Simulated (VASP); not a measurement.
# Al15GeP16 (a cell with a defect) in VASP: single point with PBEsol

Aim: the single point of Al15GeP16 (a cell with a defect) with PBEsol.

Everything below comes from runs of VASP 6.6.1. Logs are shortened: lines on timing, memory, paths and dates and some standing lists are left out, and cuts for length are marked.

## 1. The cell of the first run

The cell holds a defect, 64 atoms: a = 10.940 Å, b = 10.940 Å, c = 10.940 Å, α = 90.00°, β = 90.00°, γ = 90.00°.

## 2. Single point, PBEsol

Contents of INCAR:

```
ALGO     = Normal         # electronic algorithm
EDIFF    = 1E-6           # SCF threshold, eV
ENCUT    = 410            # plane-wave cutoff, eV
GGA      = PS             # functional
GGA_COMPAT= False        
ISIF     = 2              # what is computed and relaxed
ISMEAR   = -1             # smearing method
ISYM     = 0            
LASPH    = True           # aspherical terms in the spheres
LCHARG   = True           # write CHGCAR
LELF     = True           # ELF
LREAL    = Auto         
LVHAR    = True         
LWAVE    = False          # write WAVECAR
NBANDS   = 177            # bands
NELM     = 120            # most SCF steps
PREC     = Accurate       # precision mode
SIGMA    = 0.05           # smearing width, eV
```

Contents of KPOINTS:

```
Automatic mesh
0
Gamma
  1 1 1
  0.25 0.25 0.25
```

Contents of POSCAR:

```
Al15GeP16
1.0
   10.9400000000      0.0000000000      0.0000000000
    0.0000000000     10.9400000000      0.0000000000
    0.0000000000      0.0000000000     10.9400000000
Al Ge P
30 2 32
Direct
    0.0003530000      0.9999870000      0.9999700000
    0.9976870000      0.9973620000      0.4980760000
    0.9970500000      0.4996750000      0.9977180000
    0.0020180000      0.5015170000      0.5019540000
    0.5000030000      0.9967490000      0.9977860000
    0.5018040000      0.0016620000      0.5019810000
    0.5013820000      0.5010390000      0.0007900000
    0.2513220000      0.2510400000      0.0000700000
    0.2490230000      0.7501570000      0.0005130000
    0.2511300000      0.7539620000      0.4993830000
    0.7504790000      0.2486840000      0.0004630000
    0.7542640000      0.2508380000      0.4993860000
    0.7504720000      0.7500930000      0.9974120000
    0.7458660000      0.7455320000      0.4975660000
    0.2500050000      0.0004650000      0.2505060000
    0.2512510000      0.9986970000      0.7524890000
    0.2524330000      0.5030970000      0.2489960000
    0.2459100000      0.5007600000      0.7553820000
    0.7507880000      0.0000840000      0.2494640000
    0.7499010000      0.9984530000      0.7494990000
    0.7548890000      0.5017740000      0.2478420000
    0.7460220000      0.4979580000      0.7467700000
    0.0007450000      0.2496600000      0.2504720000
    0.9989340000      0.2509020000      0.7524190000
    0.0002900000      0.7506020000      0.2494370000
    0.9988750000      0.7495240000      0.7494860000
    0.5032930000      0.2522110000      0.2490710000
    0.5011250000      0.2454680000      0.7552940000
    0.5021270000      0.7545850000      0.2478110000
    0.4982620000      0.7457930000      0.7468040000
    0.4877200000      0.4875270000      0.4859700000
    0.2503200000      0.2500030000      0.5043200000
    0.1260960000      0.1257580000      0.1250690000
    0.1240940000      0.1237780000      0.6265870000
    0.1232550000      0.6240210000      0.1242700000
    0.1278710000      0.6269580000      0.6253570000
    0.6242600000      0.1230330000      0.1243000000
    0.6273520000      0.1274760000      0.6253730000
    0.6270570000      0.6267130000      0.1252920000
    0.6163920000      0.6161160000      0.6168240000
    0.3765220000      0.3762600000      0.1259890000
    0.3711800000      0.3707970000      0.6389550000
    0.3750150000      0.8764870000      0.1246480000
    0.3760850000      0.8767320000      0.6255200000
    0.8768160000      0.3747120000      0.1246490000
    0.8769930000      0.3757920000      0.6255080000
    0.8750840000      0.8748910000      0.1240680000
    0.8727530000      0.8723470000      0.6237190000
    0.3766350000      0.1288180000      0.3760730000
    0.3750320000      0.1230570000      0.8772500000
    0.3734930000      0.6363450000      0.3691130000
    0.3750700000      0.6248600000      0.8765150000
    0.8760440000      0.1247700000      0.3746530000
    0.8747350000      0.1237320000      0.8747400000
    0.8776470000      0.6251260000      0.3753430000
    0.8723700000      0.6241110000      0.8713320000
    0.1291540000      0.3763240000      0.3760400000
    0.1233490000      0.3747050000      0.8772040000
    0.1250660000      0.8757050000      0.3746600000
    0.1240750000      0.8744250000      0.8747130000
    0.6365670000      0.3732570000      0.3692080000
    0.6251380000      0.3746930000      0.8764620000
    0.6254160000      0.8773390000      0.3753470000
    0.6244340000      0.8720730000      0.8713800000
```

Potentials or basis: VASP PAW PBE potentials, release 64 (Al, Ge_d, P).

The run is started by

```bash
cat potpaw_PBE.64/Al/POTCAR potpaw_PBE.64/Ge_d/POTCAR potpaw_PBE.64/P/POTCAR > POTCAR
mpirun -np 1 vasp_std > vasp.out
```

OUTCAR:

```text
EDIFF = 1E-6
   ENCUT = 410
   GGA = PS
   ISIF = 2
   ISMEAR = -1
   ISYM = 0
   LASPH = True
   LREAL = Auto
   NELM = 120
   PREC = Accurate

 ion  position               nearest neighbor table
   1  0.000  1.000  1.000-  47 2.37  60 2.37  54 2.37  33 2.38
   2  0.998  0.997  0.498-  59 2.35  53 2.35  48 2.37  34 2.41
   3  0.997  0.500  0.998-  58 2.35  45 2.35  56 2.37  35 2.38
   4  0.002  0.502  0.502-  46 2.36  55 2.37  36 2.37  57 2.39
   5  0.500  0.997  0.998-  50 2.35  43 2.35  64 2.37  37 2.38
   6  0.502  0.002  0.502-  44 2.36  63 2.37  38 2.37  49 2.39
[... 56 lines left out ...]
  63  0.625  0.877  0.375-  29 2.36  19 2.36   6 2.37  14 2.37
  64  0.624  0.872  0.871-  20 2.36  13 2.36   5 2.37  30 2.38

IMPORTANT INFORMATION: All symmetrisations will be switched off!
NOSYMM: (Re-)initialisation of all symmetry stuff for point group C_1.

----------------------------------------------------------------------------------------

                                     Primitive cell

  volume of cell :    1309.3386

  direct lattice vectors                    reciprocal lattice vectors
    10.940000000  0.000000000  0.000000000     0.091407678  0.000000000  0.000000000
     0.000000000 10.940000000  0.000000000     0.000000000  0.091407678  0.000000000
     0.000000000  0.000000000 10.940000000     0.000000000  0.000000000  0.091407678

  length of vectors
    10.940000000 10.940000000 10.940000000     0.091407678  0.091407678  0.091407678

  position of ions in fractional coordinates (direct lattice)
     0.000353000  0.999987000  0.999970000
     0.997687000  0.997362000  0.498076000
     0.997050000  0.499675000  0.997718000
     0.002018000  0.501517000  0.501954000
     0.500003000  0.996749000  0.997786000
     0.501804000  0.001662000  0.501981000
[... 56 lines left out ...]
     0.625416000  0.877339000  0.375347000
     0.624434000  0.872073000  0.871380000

  ion indices of the primitive-cell ions
   primitive index   ion index
                 1           1
                 2           2
                 3           3
                 4           4
                 5           5
                 6           6
[... 56 lines left out ...]
                63          63
                64          64

----------------------------------------------------------------------------------------

 KPOINTS: Automatic mesh

Automatic generation of k-mesh.
 Grid dimensions read from file:
 generate k-points for:    1    1    1

 Generating k-lattice:

  Cartesian coordinates                     Fractional coordinates (reciprocal lattice)
     0.091407678  0.000000000  0.000000000     1.000000000  0.000000000  0.000000000
     0.000000000  0.091407678  0.000000000     0.000000000  1.000000000  0.000000000
     0.000000000  0.000000000  0.091407678     0.000000000  0.000000000  1.000000000

  Length of vectors
     0.091407678  0.091407678  0.091407678

  Shift w.r.t. Gamma in fractional coordinates (k-lattice)
     0.250000000  0.250000000  0.250000000

 Subroutine IBZKPT returns following result:
 ===========================================

 Found      4 irreducible k-points:

 Following reciprocal coordinates:
            Coordinates               Weight
  0.250000  0.250000  0.250000      2.000000
 -0.250000  0.250000  0.250000      2.000000
 -0.250000 -0.250000  0.250000      2.000000
  0.250000 -0.250000  0.250000      2.000000
   k-points           NKPTS =      4   k-points in BZ     NKDIM =      4   number of bands    NBANDS=    177
   number of dos      NEDOS =    301   number of ions     NIONS =     64
   total plane-waves  NPLWV = 373248
   dimension x,y,z NGX =    72 NGY =   72 NGZ =   72
   dimension x,y,z NGXF=   144 NGYF=  144 NGZF=  144
   ions per type =              30   2  32
   NGX,Y,Z   is equivalent  to a cutoff of  10.94, 10.94, 10.94 a.u.
   NGXF,Y,Z  is equivalent  to a cutoff of  21.88, 21.88, 21.88 a.u.
 SYSTEM =  unknown system
   PREC   = accura    normal or accurate (medium, high low for compatibility)
   ISTART =      0    job   : 0-new  1-cont  2-samecut
   ICHARG =      2    charge: 1-file 2-atom 10-const
   ISPIN  =      1    spin polarized calculation?
   LNONCOLLINEAR =      F non collinear calculations
   LSORBIT =      F    spin-orbit coupling
   LASPH  =      T    aspherical Exc in radial PAW
   ENCUT  =  410.0 eV  30.13 Ry    5.49 a.u.  18.06 18.06 18.06*2*pi/ulx,y,z
   NELM   =    120;   NELMIN=  2; NELMDL= -5     # of ELM steps
   EDIFF  = 0.1E-05   stopping-criterion for ELM
   LREAL  =      T    real-space projection
   EDIFFG = 0.1E-04   stopping-criterion for IOM
   NSW    =      0    number of steps for IOM
   IBRION =     -1    ionic relax: 0-MD 1-quasi-New 2-CG
   NFREE  =      0    steps in history (QN), initial steepest desc. (CG)
   ISIF   =      2    stress and relaxation
   ISYM   =      0    0-nonsym 1-usesym 2-fastsym
   POTIM  = 0.5000    time-step for ionic-motion
   TEBEG  =    0.0;   TEEND  =   0.0 temperature during run
   PSTRESS=    0.0 pullay stress
   NELECT =     278.0000    total number of electrons
   NUPDOWN=      -1.0000    fix difference up-down
   EMIN   =  10.00;   EMAX   =-10.00  energy-range for DOS
   EFERMI =   0.00;   METHOD = LEGACY
   ISMEAR =    -1;   SIGMA  =   0.05  broadening in eV -4-tet -1-fermi 0-gaus
   EFERMI_NEDOS =   21; number of points for ismear=-14 and -15
   IALGO  =     38    algorithm
   IMIX   =      4    mixing-type and parameters
     AMIX     =   0.40;   BMIX     =  1.00
     AMIX_MAG =   1.60;   BMIX_MAG =  1.00
  volume/ion in A,a.u.               =      20.46       138.06
  Fermi-wavevector in a.u.,A,eV,Ry     =   0.976650  1.845602 12.977861  0.953846
  Thomas-Fermi vector in A             =   2.107286
   LORBIT       =      0    0 simple, 1 ext, 2 COOP (PROOUT), +10 PAW based schemes
   GGA     = PS    functional components
   LHFCALC =     F    Hartree Fock is set to
   AEXX    =    0.0000 exact exchange contribution
   IVDW    =     0    specifies the selected vdW correction
   LEPSILON=     F    determine dielectric tensor
   LRPA    =     F    only Hartree local field effects (RPA)
 non-spin polarized calculation
  energy-cutoff  :      410.00
  volume of cell :     1309.34
 maximum number of plane-waves:     24717
   NGX = 37   NGY = 37   NGZ = 37

 number of electron     278.0000051 magnetization

 Free energy of the ion-electron system (eV)
  ---------------------------------------------------
  ext. energy  EPLUGINS =         0.00000000
  ---------------------------------------------------
  free energy    TOTEN  =      -349.69601146 eV

  energy without entropy =     -349.59431663  energy(sigma->0) =     -349.64516404

 E-fermi :   6.1615     XC(G=0):  -9.4007

 val. band max:        6.1231207894   @ k =  -0.2500  -0.2500   0.2500
 cond. band min:       6.2081296582   @ k =  -0.2500  -0.2500   0.2500
 fundamental gap:      0.0850088688
 Fermi energy:         6.1615229710

 k-point     1 :       0.2500    0.2500    0.2500
  band No.  band energies     occupation
      1     -19.7660      2.00000
      2     -19.7637      2.00000
      3     -19.7601      2.00000
      4     -19.7368      2.00000
      5     -19.7345      2.00000
      6     -19.3026      2.00000
[... 143 lines left out ...]
    150       7.4926      0.00000
    151       7.6274      0.00000

 k-point     2 :      -0.2500    0.2500    0.2500
  band No.  band energies     occupation
      1     -19.7660      2.00000
      2     -19.7637      2.00000
      3     -19.7601      2.00000
      4     -19.7368      2.00000
      5     -19.7345      2.00000
      6     -19.3026      2.00000
[... 143 lines left out ...]
    150       7.5134      0.00000
    151       7.6504      0.00000

 k-point     3 :      -0.2500   -0.2500    0.2500
  band No.  band energies     occupation
      1     -19.7660      2.00000
      2     -19.7637      2.00000
      3     -19.7601      2.00000
      4     -19.7368      2.00000
      5     -19.7345      2.00000
      6     -19.3026      2.00000
[... 143 lines left out ...]
    150       7.5023      0.00000
    151       7.6201      0.00000

 k-point     4 :       0.2500   -0.2500    0.2500
  band No.  band energies     occupation
      1     -19.7660      2.00000
      2     -19.7637      2.00000
      3     -19.7601      2.00000
      4     -19.7368      2.00000
      5     -19.7345      2.00000
      6     -19.3026      2.00000
[... 143 lines left out ...]
    150       7.5134      0.00000
    151       7.6502      0.00000
 [bands above 151 left out]

------------------------ aborting loop because EDIFF is reached ----------------------------------------

  FORCE on cell =-STRESS in cart. coord.  units (eV):
  Direction    XX          YY          ZZ          XY          YZ          ZX
  --------------------------------------------------------------------------------------
  -------------------------------------------------------------------------------------
  Total       -0.2857199     -0.2759742      1.0135214     -2.4314777     -3.3187481     -3.3124989
  in kB       -0.3496223     -0.3376969      1.2401995     -2.9752873     -4.0609993     -4.0533524
  external PRESSURE =       0.1842934 kB  Pullay stress =       0.0000000 kB

 VOLUME and BASIS-vectors are now :
 -----------------------------------------------------------------------------
  energy-cutoff  :      410.00
  volume of cell :     1309.34
      direct lattice vectors                 reciprocal lattice vectors
    10.940000000  0.000000000  0.000000000     0.091407678  0.000000000  0.000000000
     0.000000000 10.940000000  0.000000000     0.000000000  0.091407678  0.000000000
     0.000000000  0.000000000 10.940000000     0.000000000  0.000000000  0.091407678

 POSITION                                       TOTAL-FORCE (eV/Angst)
 -----------------------------------------------------------------------------------
      0.00386     10.93986     10.93967         0.028088      0.030944      0.048472
     10.91470     10.91114      5.44895         0.055878      0.056339      0.097189
     10.90773      5.46644     10.91503         0.035728      0.107707      0.085518
      0.02208      5.48660      5.49138         0.029662     -0.005368      0.027137
      5.47003     10.90443     10.91578         0.105896      0.036044      0.082453
      5.48974      0.01818      5.49167        -0.000913      0.034499      0.026514
[... 56 lines left out ...]
      6.84205      9.59809      4.10630        -0.009260     -0.013281     -0.015622
      6.83131      9.54048      9.53290        -0.041415     -0.016590      0.001934
 -----------------------------------------------------------------------------------
    total drift:                                0.008537      0.000092     -0.005939

  FREE ENERGIE OF THE ION-ELECTRON SYSTEM (eV)
  ---------------------------------------------------
  free  energy   TOTEN  =      -349.6960114567 eV

  energy  without entropy=     -349.5943166274  energy(sigma->0) =     -349.64516404
```

It took 11 min on 1 thread of Intel Xeon Platinum 8375C at 2.90GHz (Ice Lake), shared host; peak memory 0.98 GiB.

What came out:

```yaml
Free_energy: -349.6960 eV
Pressure: 0.0 GPa
Largest_force: 0.486 eV/Å
Band_gap_on_the_k_mesh: 0.09 eV
```

Forces on the atoms (eV/Å):
```
Al   0.028  0.031  0.048
Al   0.056  0.056  0.097
Al   0.036  0.108  0.086
Al   0.030 -0.005  0.027
Al   0.106  0.036  0.082
Al  -0.001  0.034  0.027
Al   0.023  0.021  0.036
Al  -0.008 -0.009  0.100
Al   0.047 -0.002  0.054
Al  -0.066 -0.003  0.155
Al  -0.003  0.051  0.059
Al  -0.005 -0.068  0.153
Al   0.002  0.008  0.057
Al   0.039  0.042  0.105
Al   0.029  0.084 -0.005
Al   0.004  0.022 -0.076
Al  -0.018  0.038 -0.060
Al   0.019  0.148 -0.042
Al   0.007  0.020 -0.029
Al   0.011  0.028 -0.056
Al   0.043  0.149 -0.091
Al  -0.009  0.049 -0.041
Al   0.090  0.031 -0.005
Al   0.024  0.006 -0.071
Al   0.021  0.002 -0.030
Al   0.027  0.009 -0.056
Al   0.043 -0.020 -0.062
Al   0.146  0.022 -0.036
Al   0.147  0.043 -0.092
Al   0.050 -0.011 -0.043
Ge   0.256  0.253  0.326
Ge   0.016  0.018  0.056
P   -0.014 -0.013 -0.007
P   -0.054 -0.054 -0.041
P   -0.021 -0.010 -0.024
P   -0.034 -0.020 -0.013
P   -0.011 -0.016 -0.023
P   -0.020 -0.038 -0.018
P   -0.029 -0.029 -0.017
P   -0.015 -0.012  0.018
P   -0.006 -0.004 -0.014
P   -0.052 -0.052 -0.254
P   -0.086 -0.044 -0.009
P   -0.015 -0.010 -0.015
P   -0.048 -0.089 -0.013
P   -0.007 -0.010 -0.017
P   -0.009 -0.011 -0.003
P   -0.042 -0.039 -0.029
P   -0.018 -0.142 -0.015
P   -0.059  0.026 -0.004
P   -0.106 -0.291  0.000
P   -0.040 -0.007 -0.017
P    0.002 -0.002 -0.038
P    0.010 -0.028 -0.007
P   -0.012 -0.011 -0.017
P   -0.014 -0.043  0.000
P   -0.144 -0.018 -0.017
P    0.026 -0.062 -0.005
P    0.000  0.007 -0.041
P   -0.025  0.007 -0.004
P   -0.291 -0.108 -0.001
P   -0.005 -0.038 -0.016
P   -0.009 -0.013 -0.016
P   -0.041 -0.017  0.002
```

Stress tensor (GPa, compression positive):
```
-0.03 -0.30 -0.41
-0.30 -0.03 -0.41
-0.41 -0.41  0.12
```

Caveat: the PAW data sets were made with another functional, which shifts forces and pressure a little.
